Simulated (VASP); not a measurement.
A run of VASP 6.6.1 is set up as follows.

File INCAR:

```
SYSTEM = NaBI4
  PREC = Accurate
  ENCUT = 520
  EDIFF = 1E-6
  ISMEAR = 0
  SIGMA = 0.1
  LREAL = .False.
  LASPH = .True.
  NELM = 80
  ALGO = Normal
  ISIF = 2
  LWAVE = .False.
  LCHARG = .True.
  GGA = PE
  LELF = .True.
  LVHAR = .True.
  NBANDS = 50
```

File KPOINTS:

```
regular mesh
0
Gamma
  4 4 2
  0 0 0
```

File POSCAR:

```
NaBI4
1.0
    7.1061395363      0.0000000000      0.0000000000
    3.0162809894      6.4481732582      0.0000000000
    1.5757019165      0.7113327894     11.8659858494
Na B I
2 2 8
Direct
    0.0203210332      0.0129362075      0.0584403371
    0.4665670589      0.4912554866      0.4448800337
    0.4766670068      0.4612216930      0.0191195559
    0.0236641370      0.0403934705      0.4802216583
    0.2155959905      0.8468224126      0.6208299119
    0.5827570263      0.2896478533      0.1871539670
    0.6829322722      0.2572256703      0.8805155364
    0.2105876856      0.9207021743      0.3135123876
    0.1387757062      0.5269127919      0.0107797231
    0.7180785865      0.0075825011      0.4981459035
    0.5086726446      0.7662791543      0.9993414478
    0.9553808523      0.3790205845      0.4870595375
```

Potentials or basis: VASP PAW PBE potentials, release 64 (Na_pv, B, I).

The run is started by

```bash
$ cat potpaw_PBE.64/Na_pv/POTCAR potpaw_PBE.64/B/POTCAR potpaw_PBE.64/I/POTCAR > POTCAR
$ mpirun -np 1 vasp_std > vasp.out
```

Question: What does it give for the band gap on the k mesh?

Answer: 3.07 eV.

Question: Estimate the pressure.

Answer: 0.0 GPa.

Question: What does it give for the largest force?

Answer: 0.026 eV/Å.

Forces in eV/Å, atoms in the order of the input:
```
Na  -0.002 -0.002 -0.003
Na   0.005 -0.001  0.001
B    0.006  0.006 -0.025
B   -0.008  0.000  0.017
I    0.008  0.004 -0.022
I    0.012 -0.015 -0.009
I   -0.011  0.003  0.020
I    0.007 -0.011  0.014
I   -0.010 -0.005  0.002
I   -0.013  0.007  0.010
I    0.000  0.011 -0.004
I    0.006  0.003  0.000
```

Caveat: spin-orbit coupling is left out, which moves the levels of the heavy elements. A k mesh can miss the band edges.

The PBE single point behind this (12 atoms in its input) took 21 min (wall time) on one MPI rank of Intel Xeon 8481C. The host was shared with other jobs, which can slow a run.
